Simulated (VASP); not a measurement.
# SiHC (P-6m2) in VASP: further runs

Runs on SiHC. Level: PBE. Tasks: single point, relaxation of cell and atoms.

Program: VASP 6.6.1. These are calculated values, not measurements. Logs are shortened: lines on timing, memory, paths and dates and some standing lists are left out, and cuts for length are marked.

### Step 1. The cell of the first run

It takes space group P-6m2 (No. 187, hexagonal). Conventional cell: a = 3.263 Å, b = 3.263 Å, c = 2.864 Å, α = 90.00°, β = 90.00°, γ = 120.00°. Within 2.5 Å of Si (site symmetry -6m2) lie 3 C at 1.88 Å and 6 H at 2.37 Å. H (site symmetry -6m2) has 2 C at 1.43 Å within 1.9 Å. C (site symmetry -6m2) has 2 H at 1.43 Å and 3 Si at 1.88 Å within 1.9 Å.

### Step 2. Single point, PBE

Input file INCAR:

```
  PREC = Accurate
  ENCUT = 520
  EDIFF = 1E-6
  ISMEAR = 0
  SIGMA = 0.2
  LREAL = False
  LASPH = True
  NELM = 60
  ALGO = Normal
  ISIF = 2
  LWAVE = False
  LCHARG = False
  GGA = PE
  NBANDS = 18
```

Input file KPOINTS:

```
regular mesh
0
Gamma
  8 6 4
```

Input file POSCAR:

```
SiHC
1.0
    0.0000000000      0.0000000000     -2.8640666435
    1.6314679502     -2.8257853806      0.0000000000
   -4.8944038504     -2.8257853806      0.0000000000
Si H C
2 2 2
Direct
    0.5000000000      0.5000000000      0.8333333333
    0.5000000000      1.0000000000      0.3333333333
    0.0000000000      1.0000000000      0.6666666667
    0.0000000000      0.5000000000      0.1666666667
    0.5000000000      1.0000000000      0.6666666667
    0.5000000000      0.5000000000      0.1666666667
```

Potentials or basis: VASP PAW PBE potentials, release 64 (Si, H, C).

The run is started by

```
> cat potpaw_PBE.64/Si/POTCAR potpaw_PBE.64/H/POTCAR potpaw_PBE.64/C/POTCAR > POTCAR
> mpirun -np 1 vasp_std > vasp.out
```

OUTCAR:

```text
PREC = Accurate
   ENCUT = 520
   EDIFF = 1E-6
   ISMEAR = 0
   LREAL = False
   LASPH = True
   NELM = 60
   ISIF = 2
   GGA = PE

 ion  position               nearest neighbor table
   1  0.500  0.500  0.833-   5 1.88   5 1.88   6 1.88
   2  0.500  0.000  0.333-   6 1.88   6 1.88   5 1.88
   3  0.000  0.000  0.667-   5 1.43   5 1.43
   4  0.000  0.500  0.167-   6 1.43   6 1.43
   5  0.500  0.000  0.667-   3 1.43   3 1.43   1 1.88   1 1.88   2 1.88
   6  0.500  0.500  0.167-   4 1.43   4 1.43   2 1.88   2 1.88   1 1.88

  LATTYP: Found a simple orthorhombic cell.
 ALAT       =     2.8640666435
 B/A-ratio  =     1.1392667513
 C/A-ratio  =     1.9732678965

  Lattice vectors:

 A1 = (   0.0000000000,   0.0000000000,  -2.8640666435)
 A2 = (   1.6314679502,  -2.8257853806,   0.0000000000)
 A3 = (  -4.8944038504,  -2.8257853806,   0.0000000000)

Analysis of symmetry for initial positions (statically):
=====================================================================
 Subroutine PRICEL returns following result:

  LATTYP: Found a hexagonal cell.
 ALAT       =     3.2629359003
 C/A-ratio  =     0.8777575567

  Lattice vectors:

 A1 = (  -1.6314679502,   2.8257853806,   0.0000000000)
 A2 = (   3.2629359003,   0.0000000000,   0.0000000000)
 A3 = (   0.0000000000,   0.0000000000,  -2.8640666435)

   2 primitive cells build up your supercell.

 Routine SETGRP: Setting up the symmetry group for a
 simple orthorhombic supercell.

 Subroutine GETGRP returns: Found  4 space group operations
 (whereof  4 operations were pure point group operations)
 out of a pool of  8 trial point group operations.

The static configuration has the point symmetry C_2v.

Analysis of symmetry for dynamics (positions and initial velocities):
=====================================================================
 Subroutine PRICEL returns following result:

  LATTYP: Found a hexagonal cell.
 ALAT       =     3.2629359003
 C/A-ratio  =     0.8777575567

  Lattice vectors:

 A1 = (  -1.6314679502,   2.8257853806,   0.0000000000)
 A2 = (   3.2629359003,   0.0000000000,   0.0000000000)
 A3 = (   0.0000000000,   0.0000000000,  -2.8640666435)

[... 95 lines left out ...]
   total plane-waves  NPLWV =  24192
   dimension x,y,z NGX =    24 NGY =   24 NGZ =   42
   dimension x,y,z NGXF=    48 NGYF=   48 NGZF=   84
   ions per type =               2   2   2
   NGX,Y,Z   is equivalent  to a cutoff of  13.93, 12.23, 12.35 a.u.
   NGXF,Y,Z  is equivalent  to a cutoff of  27.86, 24.46, 24.71 a.u.
 SYSTEM =  unknown system
   PREC   = accura    normal or accurate (medium, high low for compatibility)
   ISTART =      0    job   : 0-new  1-cont  2-samecut
   ICHARG =      2    charge: 1-file 2-atom 10-const
   ISPIN  =      1    spin polarized calculation?
   LNONCOLLINEAR =      F non collinear calculations
   LSORBIT =      F    spin-orbit coupling
   LASPH  =      T    aspherical Exc in radial PAW
   ENCUT  =  520.0 eV  38.22 Ry    6.18 a.u.   5.33  6.07 10.51*2*pi/ulx,y,z
   NELM   =     60;   NELMIN=  2; NELMDL= -5     # of ELM steps
   EDIFF  = 0.1E-05   stopping-criterion for ELM
   LREAL  =      F    real-space projection
[... 7 lines left out ...]
   TEBEG  =    0.0;   TEEND  =   0.0 temperature during run
   PSTRESS=    0.0 pullay stress
   NELECT =      18.0000    total number of electrons
   NUPDOWN=      -1.0000    fix difference up-down
   EMIN   =  10.00;   EMAX   =-10.00  energy-range for DOS
   EFERMI =   0.00;   METHOD = LEGACY
   ISMEAR =     0;   SIGMA  =   0.20  broadening in eV -4-tet -1-fermi 0-gaus
   EFERMI_NEDOS =   21; number of points for ismear=-14 and -15
   IALGO  =     38    algorithm
   IMIX   =      4    mixing-type and parameters
     AMIX     =   0.40;   BMIX     =  1.00
     AMIX_MAG =   1.60;   BMIX_MAG =  1.00
  volume/ion in A,a.u.               =       8.80        59.40
  Fermi-wavevector in a.u.,A,eV,Ry     =   1.143524  2.160948 17.791628  1.307648
  Thomas-Fermi vector in A             =   2.280219
   LORBIT       =      0    0 simple, 1 ext, 2 COOP (PROOUT), +10 PAW based schemes
   GGA     = PE    functional components
   LHFCALC =     F    Hartree Fock is set to
   AEXX    =    0.0000 exact exchange contribution
   IVDW    =     0    specifies the selected vdW correction
   LEPSILON=     F    determine dielectric tensor
   LRPA    =     F    only Hartree local field effects (RPA)
 non-spin polarized calculation
 Gauss-broadening in eV      SIGMA  =   0.20
  energy-cutoff  :      520.00
  volume of cell :       52.82
 maximum number of plane-waves:      1444
 NGX is ok and might be reduce to    24
   NGX = 11   NGY = 13   NGZ = 21

 number of electron      17.9999998 magnetization

 Free energy of the ion-electron system (eV)
  ---------------------------------------------------
  ext. energy  EPLUGINS =         0.00000000
  ---------------------------------------------------
  free energy    TOTEN  =       -32.25063102 eV

  energy without entropy =      -32.21879348  energy(sigma->0) =      -32.23471225

 E-fermi :   7.8870     XC(G=0): -10.7462

 val. band max:        7.8409729341   @ k =   0.0000   0.0000   0.2500
 cond. band min:       7.8998085678   @ k =   0.2500   0.5000   0.0000
 fundamental gap:      0.0588356337
 Fermi energy:         7.8870459153

 k-point     1 :       0.0000    0.0000    0.0000
  band No.  band energies     occupation
      1      -9.0245      2.00000
      2      -6.7937      2.00000
      3      -2.6705      2.00000
      4       2.4975      2.00000
      5       3.9788      2.00000
      6       3.9889      2.00000
[... 481 lines left out ...]
      5      -0.1278      2.00000
      6       3.5197      2.00000
[... 10 lines left out ...]
     17      16.8916      0.00000
     18      17.1844      0.00000

 [... further k-points ...]
[... 5 lines left out ...]
  --------------------------------------------------------------------------------------
  -------------------------------------------------------------------------------------
  Total       -0.5622851     -0.0500163      0.3542941     -0.4436378      0.0000000     -0.0000000
  in kB      -17.0571449     -1.5172657     10.7476536    -13.4579302      0.0000000     -0.0000000
  external PRESSURE =      -2.6089190 kB  Pullay stress =       0.0000000 kB

 VOLUME and BASIS-vectors are now :
 -----------------------------------------------------------------------------
  energy-cutoff  :      520.00
  volume of cell :       52.82
      direct lattice vectors                 reciprocal lattice vectors
     0.000000000  0.000000000 -2.864066644     0.000000000  0.000000000 -0.349153887
     1.631467950 -2.825785381  0.000000000     0.153236231 -0.265412938  0.000000000
    -4.894403850 -2.825785381  0.000000000    -0.153236231 -0.088470979  0.000000000

 POSITION                                       TOTAL-FORCE (eV/Angst)
 -----------------------------------------------------------------------------------
     -3.26294     -3.76771     -1.43203         0.045347      0.026181     -0.000000
     -1.63147     -0.94193     -1.43203         0.045347      0.026181     -0.000000
     -3.26294     -1.88386      0.00000        -0.012522     -0.007229     -0.000000
     -0.00000     -1.88386      0.00000        -0.012522     -0.007229     -0.000000
     -3.26294     -1.88386     -1.43203        -0.032825     -0.018952      0.000000
     -0.00000     -1.88386     -1.43203        -0.032825     -0.018952      0.000000
 -----------------------------------------------------------------------------------
    total drift:                                0.000003      0.000001     -0.000000

  FREE ENERGIE OF THE ION-ELECTRON SYSTEM (eV)
  ---------------------------------------------------
  free  energy   TOTEN  =       -32.2506310208 eV

  energy  without entropy=      -32.2187934849  energy(sigma->0) =      -32.23471225
```

OSZICAR:

```text
N       E                     dE             d eps       ncg     rms          rms(c)
DAV:   1     0.332320559754E+02    0.33232E+02   -0.80914E+03  2160   0.889E+02
DAV:   2    -0.319329104189E+02   -0.65165E+02   -0.61090E+02  2854   0.160E+02
DAV:   3    -0.352489088684E+02   -0.33160E+01   -0.32775E+01  2754   0.330E+01
DAV:   4    -0.352807143014E+02   -0.31805E-01   -0.31773E-01  2732   0.377E+00
DAV:   5    -0.352810468079E+02   -0.33251E-03   -0.33244E-03  2756   0.378E-01    0.108E+01
DAV:   6    -0.322767782234E+02    0.30043E+01   -0.54654E+00  2488   0.138E+01    0.485E+00
DAV:   7    -0.322680098663E+02    0.87684E-02   -0.10523E+00  2654   0.558E+00    0.227E+00
DAV:   8    -0.322510421403E+02    0.16968E-01   -0.46883E-02  2514   0.129E+00    0.638E-01
DAV:   9    -0.322499690849E+02    0.10731E-02   -0.82061E-03  2500   0.577E-01    0.127E-01
DAV:  10    -0.322505831186E+02   -0.61403E-03   -0.18431E-03  2466   0.230E-01    0.595E-02
DAV:  11    -0.322506285417E+02   -0.45423E-04   -0.15206E-04  2354   0.740E-02    0.222E-02
DAV:  12    -0.322506301259E+02   -0.15842E-05   -0.27341E-05  2760   0.302E-02    0.767E-03
DAV:  13    -0.322506310208E+02   -0.89491E-06   -0.19501E-06  2176   0.799E-03
   1 F= -.32250631E+02 E0= -.32234712E+02  d E =-.318375E-01
```

stdout:

```text
POSCAR found type information on POSCAR SiH C
 POSCAR found :  3 types and       6 ions
 scaLAPACK will be used
 LDA part: xc-table for (Slater+PW92), standard interpolation
 POSCAR, INCAR and KPOINTS ok, starting setup
 FFT: planning ... GRIDC
 FFT: planning ... GRID_SOFT
 FFT: planning ... GRID
 WAVECAR not read
 entering main loop
```

Wall time 30 s (1 thread of AMD EPYC 9R45 (Zen 5), shared host); peak memory 0.16 GiB.

Results:

- Free energy: -32.2506 eV
- Pressure: -0.3 GPa
- Largest force: 0.052 eV/Å
- Band gap on the k mesh: zero (bands 9 and 10 overlap by 5.45 eV)

Forces on the atoms (eV/Å):
```
Si   0.045  0.026  0.000
Si   0.045  0.026  0.000
H   -0.013 -0.007  0.000
H   -0.013 -0.007  0.000
C   -0.033 -0.019  0.000
C   -0.033 -0.019  0.000
```

### Step 3. Single point, PBE

Input file INCAR:

```
SYSTEM = SiHC
PREC = Accurate ; ENCUT = 520
EDIFF = 1E-6 ; ISMEAR = 0
SIGMA = 0.1 ; LREAL = .FALSE.
LASPH = .TRUE. ; NELM = 100
ALGO = Normal ; ISIF = 2
LWAVE = .FALSE. ; LCHARG = .FALSE.
GGA = PE ; NBANDS = 12
```

Input file KPOINTS:

```
Automatic mesh
0
G
  18 18 16
  0 0 0
```

Input file POSCAR:

```
SiHC
1.0
    3.2629359003      0.0000000000      0.0000000000
   -1.6314679502      2.8257853806      0.0000000000
    0.0000000000      0.0000000000      2.8640666435
Si H C
1 1 1
Direct
    0.3333333333      0.6666666667      0.5000000000
    0.6666666667      0.3333333333      0.0000000000
    0.6666666667      0.3333333333      0.5000000000
```

Potentials or basis: VASP PAW PBE potentials, release 64 (Si, H, C).

The run is started by

```
> cat potpaw_PBE.64/Si/POTCAR potpaw_PBE.64/H/POTCAR potpaw_PBE.64/C/POTCAR > POTCAR
> mpirun -np 1 vasp_std > vasp.out
```

Wall time 49 s (1 thread of AMD EPYC 9R45 (Zen 5), shared host); peak memory 0.19 GiB.

The run converged. Its results:

```yaml
Free_energy: -16.1406 eV
Pressure: -0.1 GPa
Band_gap_on_the_k_mesh: zero (an odd number of electrons rules out a gap without spin polarisation)
```

Stress tensor (GPa, compression positive):
```
-0.12  0.00  0.00
 0.00 -0.12  0.00
 0.00  0.00 -0.03
```

Levels at points of the mesh, in eV from the Fermi level:
| k point | band 2 | band 3 | band 4 | band 5 | band 6 | band 7 | band 8 | band 9 |
| --- | --- | --- | --- | --- | --- | --- | --- | --- |
| (0.00, 0.00, 0.00) | -3.89 | -3.89 | -2.06 | -1.13 | 1.08 | 3.81 | 3.81 | 9.43 |
| (0.50, 0.00, 0.00) | -10.53 | -5.38 | -0.87 | -0.59 | 2.73 | 5.56 | 6.32 | 10.14 |
| (0.00, 0.00, 0.50) | -10.91 | -3.07 | -3.07 | 1.41 | 3.55 | 5.65 | 5.65 | 9.21 |
| (0.50, 0.00, 0.50) | -9.22 | -8.49 | -4.33 | -3.07 | 2.77 | 5.77 | 6.38 | 10.24 |

Caveat: an odd number of electrons without spin polarisation forces a metal; a magnetic or distorted state may lie lower.

### Step 4. Relaxation of cell and atoms, PBE

Input file INCAR:

```
  ALGO = Normal
  EDIFF = 1E-6
  EDIFFG = -0.01
  ENCUT = 600
  GGA = PE
  IBRION = 2
  ISIF = 3
  ISMEAR = 0
  LASPH = True
  LCHARG = False
  LREAL = False
  LWAVE = False
  NELM = 80
  NSW = 100
  PREC = Accurate
  SIGMA = 0.1
```

Input file KPOINTS:

```
k-points
0
Gamma
  18 18 16
```

Input file POSCAR:

```
SiHC
1.0
    3.2598740659      0.0000000000      0.0000000000
   -1.6299370330      2.8231337542      0.0000000000
    0.0000000000      0.0000000000      2.8622904853
Si H C
1 1 1
Direct
    0.3333333333      0.6666666667      0.5000000000
    0.6666666667      0.3333333333      0.0000000000
    0.6666666667      0.3333333333      0.5000000000
```

The run is started by

```
> cat potpaw_PBE.64/Si/POTCAR potpaw_PBE.64/H/POTCAR potpaw_PBE.64/C/POTCAR > POTCAR
> mpirun -np 1 vasp_std > vasp.out
```

Wall time 71 s (1 thread of AMD EPYC 9R45 (Zen 5), shared host); peak memory 0.2 GiB.

It converged, with:

```yaml
Free_energy: -16.1419 eV
Relaxed_volume: 8.80 Å³/atom
Relaxed_cell: a = 3.262 Å, b = 3.262 Å, c = 2.864 Å, α = 90.00°, β = 90.00°, γ = 120.00°
Space_group_after_relaxing_to_0.1_Å: P-6m2 (No. 187)
Energy_gained_by_relaxing: 0.0 meV/atom
Ionic_steps: 2
Pressure_after_relaxing: -0.1 GPa
Band_gap_on_the_k_mesh: zero (an odd number of electrons rules out a gap without spin polarisation)
```

Final structure:
```
Si H C
1.0
     3.26245    0.00000    0.00000
    -1.63123    2.82537    0.00000
     0.00000    0.00000    2.86383
Si H C
1 1 1
Cartesian
  0.0000 1.8836 1.4319
  1.6312 0.9418 0.0000
  1.6312 0.9418 1.4319
```

Levels at points of the mesh, in eV from the Fermi level:
```
           k point  band 3  band 4  band 5  band 6  band 7  band 8
(0.00, 0.00, 0.00)   -3.89   -2.06   -1.13    1.08    3.81    3.81
(0.50, 0.00, 0.00)   -5.38   -0.87   -0.59    2.73    5.56    6.32
(0.00, 0.00, 0.50)   -3.07   -3.07    1.41    3.55    5.65    5.65
(0.50, 0.00, 0.50)   -8.49   -4.33   -3.07    2.77    5.77    6.38
```

Caveat: an odd number of electrons without spin polarisation forces a metal; a magnetic or distorted state may lie lower.

### Step 5. Summary

| task | cell | k mesh | cutoff (eV) | smearing | gap on the mesh (eV) | pressure (GPa) |
| --- | --- | --- | --- | --- | --- | --- |
| single point | a = 2.864, b = 3.263, c = 5.652 Å, 6 atoms, atomic positions A | 8 × 6 × 4 | 520 | gaussian 0.2 eV | none | -0.3 |
| single point | a = 3.263, b = 3.263, c = 2.864 Å, angles 90.0, 90.0, 120.0°, 3 atoms, atomic positions B | 18 × 18 × 16 | 520 | gaussian 0.1 eV | none | -0.1 |
| relaxation of cell and atoms | relaxed from a = 3.260, b = 3.260, c = 2.862 Å, angles 90.0, 90.0, 120.0°, 3 atoms, atomic positions B | 18 × 18 × 16 | 600 | gaussian 0.1 eV | none | -0.1 |

Alike in all rows: level PBE; potentials or basis VASP PAW PBE potentials, release 64 (Si, H, C); no spin polarisation.

Caveats: an odd number of electrons without spin polarisation forces a metal (at least some runs); a magnetic or distorted state may lie lower (at least some runs).

Total energies depend on the potentials used, so only differences within one code and one set of settings carry meaning.

The gap in the log of VASP goes by the Fermi energy; the results here count the filled bands.